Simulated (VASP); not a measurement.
# W (Im-3m) in VASP: relaxation of cell and atoms with LDA

Aim: the relaxation of cell and atoms of W with LDA.

Everything below comes from runs of VASP 6.6.1. Logs are shortened: lines on timing, memory, paths and dates and some standing lists are left out, and cuts for length are marked.

**1. The cell of the first run**

The structure is cubic, space group Im-3m (No. 229). Conventional cell: a = 3.150 Å, b = 3.150 Å, c = 3.150 Å, α = 90.00°, β = 90.00°, γ = 90.00°. Within 3.6 Å of W (site symmetry m-3m) lie 14 W at 2.73 to 3.15 Å.

**2. Relaxation of cell and atoms, LDA**

File INCAR:

```
PREC = Accurate
ENCUT = 500
EDIFF = 1E-7
ISMEAR = 0
SIGMA = 0.1
LREAL = F
LASPH = T
NELM = 120
ALGO = Normal
ISIF = 3
LWAVE = F
LCHARG = F
GGA = CA
IBRION = 2
NSW = 100
EDIFFG = -0.002
GGA_COMPAT = F
NELMIN = 4
```

File KPOINTS:

```
Automatic mesh
0
Gamma
  18 18 18
```

File POSCAR:

```
W
1.0
   -1.5750000000      1.5750000000      1.5750000000
    1.5750000000     -1.5750000000      1.5750000000
    1.5750000000      1.5750000000     -1.5750000000
W
1
Direct
    0.0000000000      0.0000000000      0.0000000000
```

Potentials or basis: VASP PAW LDA potentials, release 64 (W_sv).

The run is started by

```bash
cat potpaw_LDA.64/W_sv/POTCAR > POTCAR
mpirun -np 1 vasp_std > vasp.out
```

OUTCAR:

```text
PREC = Accurate
   ENCUT = 500
   EDIFF = 1E-7
   ISMEAR = 0
   LREAL = F
   LASPH = T
   NELM = 120
   ISIF = 3
   GGA = CA
   IBRION = 2
   NSW = 100
   EDIFFG = -0.002
   NELMIN = 4

 ion  position               nearest neighbor table
   1  0.000  0.000  0.000-

  LATTYP: Found a body centered cubic cell.
 ALAT       =     3.1500000000

  Lattice vectors:

 A1 = (  -1.5750000000,   1.5750000000,   1.5750000000)
 A2 = (   1.5750000000,  -1.5750000000,   1.5750000000)
 A3 = (   1.5750000000,   1.5750000000,  -1.5750000000)

Analysis of symmetry for initial positions (statically):
=====================================================================
 Subroutine PRICEL returns:
 Original cell was already a primitive cell.

 Routine SETGRP: Setting up the symmetry group for a
 body centered cubic supercell.

 Subroutine GETGRP returns: Found 48 space group operations
 (whereof 48 operations were pure point group operations)
 out of a pool of 48 trial point group operations.

The static configuration has the point symmetry O_h .

Analysis of symmetry for dynamics (positions and initial velocities):
=====================================================================
 Subroutine PRICEL returns:
 Original cell was already a primitive cell.

 Routine SETGRP: Setting up the symmetry group for a
 body centered cubic supercell.

 Subroutine GETGRP returns: Found 48 space group operations
 (whereof 48 operations were pure point group operations)
 out of a pool of 48 trial point group operations.

The dynamic configuration has the point symmetry O_h .

 Subroutine INISYM returns: Found 48 space group operations
 (whereof 48 operations are pure point group operations),
 and found     1 'primitive' translations

----------------------------------------------------------------------------------------

                                     Primitive cell

  volume of cell :      15.6279

  direct lattice vectors                    reciprocal lattice vectors
    -1.575000000  1.575000000  1.575000000     0.000000000  0.317460317  0.317460317
     1.575000000 -1.575000000  1.575000000     0.317460317  0.000000000  0.317460317
     1.575000000  1.575000000 -1.575000000     0.317460317  0.317460317  0.000000000

  length of vectors
     2.727980022  2.727980022  2.727980022     0.448956686  0.448956686  0.448956686

  position of ions in fractional coordinates (direct lattice)
     0.000000000  0.000000000  0.000000000

  ion indices of the primitive-cell ions
   primitive index   ion index
                 1           1

----------------------------------------------------------------------------------------

 KPOINTS: Automatic mesh

Automatic generation of k-mesh.
 Grid dimensions read from file:
 generate k-points for:   18   18   18

 Generating k-lattice:

  Cartesian coordinates                     Fractional coordinates (reciprocal lattice)
     0.000000000  0.017636684  0.017636684     0.055555556  0.000000000  0.000000000
     0.017636684  0.000000000  0.017636684     0.000000000  0.055555556  0.000000000
     0.017636684  0.017636684  0.000000000     0.000000000  0.000000000  0.055555556

  Length of vectors
     0.024942038  0.024942038  0.024942038

  Shift w.r.t. Gamma in fractional coordinates (k-lattice)
     0.000000000  0.000000000  0.000000000

 Subroutine IBZKPT returns following result:
 ===========================================

 Found    195 irreducible k-points:

 Following reciprocal coordinates:
            Coordinates               Weight
  0.000000  0.000000  0.000000      1.000000
  0.055556  0.000000  0.000000     12.000000
  0.111111  0.000000  0.000000     12.000000
  0.166667  0.000000  0.000000     12.000000
  0.222222  0.000000  0.000000     12.000000
  0.277778  0.000000  0.000000     12.000000
[... 16 lines left out ...]
  0.333333  0.111111  0.000000     48.000000
  0.388889  0.111111 -0.000000     48.000000
 [... further k-points ...]
   k-points           NKPTS =    195   k-points in BZ     NKDIM =    195   number of bands    NBANDS=     11
   number of dos      NEDOS =    301   number of ions     NIONS =      1
   total plane-waves  NPLWV =   8000
   dimension x,y,z NGX =    20 NGY =   20 NGZ =   20
   dimension x,y,z NGXF=    40 NGYF=   40 NGZF=   40
   ions per type =               1
   NGX,Y,Z   is equivalent  to a cutoff of  12.19, 12.19, 12.19 a.u.
   NGXF,Y,Z  is equivalent  to a cutoff of  24.38, 24.38, 24.38 a.u.
 SYSTEM =  unknown system
   PREC   = accura    normal or accurate (medium, high low for compatibility)
   ISTART =      0    job   : 0-new  1-cont  2-samecut
   ICHARG =      2    charge: 1-file 2-atom 10-const
   ISPIN  =      1    spin polarized calculation?
   LNONCOLLINEAR =      F non collinear calculations
   LSORBIT =      F    spin-orbit coupling
   LASPH  =      T    aspherical Exc in radial PAW
   ENCUT  =  500.0 eV  36.75 Ry    6.06 a.u.   4.97  4.97  4.97*2*pi/ulx,y,z
   NELM   =    120;   NELMIN=  4; NELMDL= -5     # of ELM steps
   EDIFF  = 0.1E-06   stopping-criterion for ELM
   LREAL  =      F    real-space projection
   EDIFFG = -.2E-02   stopping-criterion for IOM
   NSW    =    100    number of steps for IOM
   IBRION =      2    ionic relax: 0-MD 1-quasi-New 2-CG
   NFREE  =      1    steps in history (QN), initial steepest desc. (CG)
   ISIF   =      3    stress and relaxation
   ISYM   =      2    0-nonsym 1-usesym 2-fastsym
   POTIM  = 0.5000    time-step for ionic-motion
   TEBEG  =    0.0;   TEEND  =   0.0 temperature during run
   PSTRESS=    0.0 pullay stress
   NELECT =      14.0000    total number of electrons
   NUPDOWN=      -1.0000    fix difference up-down
   EMIN   =  10.00;   EMAX   =-10.00  energy-range for DOS
   EFERMI =   0.00;   METHOD = LEGACY
   ISMEAR =     0;   SIGMA  =   0.10  broadening in eV -4-tet -1-fermi 0-gaus
   EFERMI_NEDOS =   21; number of points for ismear=-14 and -15
   IALGO  =     38    algorithm
   IMIX   =      4    mixing-type and parameters
     AMIX     =   0.40;   BMIX     =  1.00
     AMIX_MAG =   1.60;   BMIX_MAG =  1.00
  volume/ion in A,a.u.               =      15.63       105.46
  Fermi-wavevector in a.u.,A,eV,Ry     =   1.578157  2.982285 33.886404  2.490580
  Thomas-Fermi vector in A             =   2.678731
   LORBIT       =      0    0 simple, 1 ext, 2 COOP (PROOUT), +10 PAW based schemes
   GGA     = CA    functional components
   LHFCALC =     F    Hartree Fock is set to
   AEXX    =    0.0000 exact exchange contribution
   IVDW    =     0    specifies the selected vdW correction
   LEPSILON=     F    determine dielectric tensor
   LRPA    =     F    only Hartree local field effects (RPA)
 conjugate gradient relaxation of ions
 non-spin polarized calculation
 Gauss-broadening in eV      SIGMA  =   0.10
  energy-cutoff  :      500.00
  volume of cell :       15.63
 maximum number of plane-waves:       410
   NGX =  9   NGY =  9   NGZ =  9

--------------------------------------- Ionic step        1  -------------------------------------------

 number of electron      14.0000005 magnetization

 Free energy of the ion-electron system (eV)
  ---------------------------------------------------
  ext. energy  EPLUGINS =         0.00000000
  ---------------------------------------------------
  free energy    TOTEN  =       -14.10037607 eV

  energy without entropy =      -14.09673606  energy(sigma->0) =      -14.09855607

------------------------ aborting loop because EDIFF is reached ----------------------------------------

  FORCE on cell =-STRESS in cart. coord.  units (eV):
  Direction    XX          YY          ZZ          XY          YZ          ZX
  --------------------------------------------------------------------------------------
  -------------------------------------------------------------------------------------
  Total       -0.2503700     -0.2503700     -0.2503700      0.0000000      0.0000000      0.0000000
  in kB      -25.6679526    -25.6679526    -25.6679526      0.0000000      0.0000000      0.0000000
  external PRESSURE =     -25.6679526 kB  Pullay stress =       0.0000000 kB
[... 90 lines left out ...]
  energy  without entropy=      -14.0976399102  energy(sigma->0) =      -14.09949070

--------------------------------------- Ionic step        4  -------------------------------------------

 number of electron      14.0000005 magnetization

 Free energy of the ion-electron system (eV)
  ---------------------------------------------------
  ext. energy  EPLUGINS =         0.00000000
  ---------------------------------------------------
  free energy    TOTEN  =       -14.10134153 eV

  energy without entropy =      -14.09763872  energy(sigma->0) =      -14.09949012

 E-fermi :  11.6281     XC(G=0): -13.9538

 val. band max:       11.6053987515   @ k =  -0.4444   0.4444   0.2778
 cond. band min:      11.6294757667   @ k =  -0.2778   0.3333   0.2222
 fundamental gap:      0.0240770152
 Fermi energy:        11.6281187800

 k-point     1 :       0.0000    0.0000    0.0000
  band No.  band energies     occupation
      1     -62.0804      2.00000
      2     -25.8534      2.00000
      3     -25.8534      2.00000
      4     -25.8534      2.00000
      5       1.9776      2.00000
      6      10.3425      2.00000
      7      10.3425      2.00000
      8      10.3425      2.00000
      9      13.8804      0.00000
     10      13.8804      0.00000
     11      26.2666      0.00000
[... 309 lines left out ...]
 k-point    24 :       0.3889    0.1111   -0.0000
  band No.  band energies     occupation
      1     -61.9277      2.00000
      2     -27.1748      2.00000
      3     -26.3483      2.00000
      4     -25.9247      2.00000
      5       5.7004      2.00000
      6       8.1139      2.00000
      7      11.1792      2.00000
      8      13.6762      0.00000
      9      15.0475      0.00000
     10      18.2743      0.00000
     11      22.8934      0.00000

 [... further k-points ...]

------------------------ aborting loop because EDIFF is reached ----------------------------------------

  FORCE on cell =-STRESS in cart. coord.  units (eV):
  Direction    XX          YY          ZZ          XY          YZ          ZX
  --------------------------------------------------------------------------------------
  -------------------------------------------------------------------------------------
  Total        0.0016546      0.0016546      0.0016546      0.0000000      0.0000000     -0.0000000
  in kB        0.1709540      0.1709540      0.1709540      0.0000000      0.0000000     -0.0000000
  external PRESSURE =       0.1709540 kB  Pullay stress =       0.0000000 kB
[... 16 lines left out ...]
  FREE ENERGIE OF THE ION-ELECTRON SYSTEM (eV)
  ---------------------------------------------------
  free  energy   TOTEN  =       -14.1013415284 eV

  energy  without entropy=      -14.0976387174  energy(sigma->0) =      -14.09949012

 reached required accuracy - stopping structural energy minimisation
```

It took 33 s on 1 thread of Intel Xeon (Emerald Rapids), shared host; peak memory 0.15 GiB.

What came out:

```
Free energy                           : -14.1013 eV
Relaxed volume                        : 15.51 Å³/atom
Relaxed cell                          : a = 2.721 Å, b = 2.721 Å, c = 2.721 Å, α = 109.47°, β = 109.47°, γ = 109.47°
Space group after relaxing (to 0.1 Å) : Im-3m (No. 229)
Energy gained by relaxing             : 1.0 meV/atom
Ionic steps                           : 4
Pressure after relaxing               : 0.0 GPa
Band gap on the k mesh                : zero (bands 7 and 8 overlap by 6.60 eV)
```

Step by step:
```tsv
step	energy change (eV)	largest force (eV/Å)	pressure (GPa)	volume (Å³)
1	0.0000	0.0000	-2.57	15.63
2	0.0127	0.0000	10.23	15.07
3	-0.0010	0.0000	-0.03	15.51
4	-0.0010	0.0000	0.02	15.51
```

Final structure:
```
W
1.0
    -1.57091    1.57091    1.57091
     1.57091   -1.57091    1.57091
     1.57091    1.57091   -1.57091
W
1
Direct
  0.00000 0.00000 0.00000
```

Caveat: spin-orbit coupling is left out, which moves the levels of the heavy elements.

The gap in the log of VASP goes by the Fermi energy; the results here count the filled bands.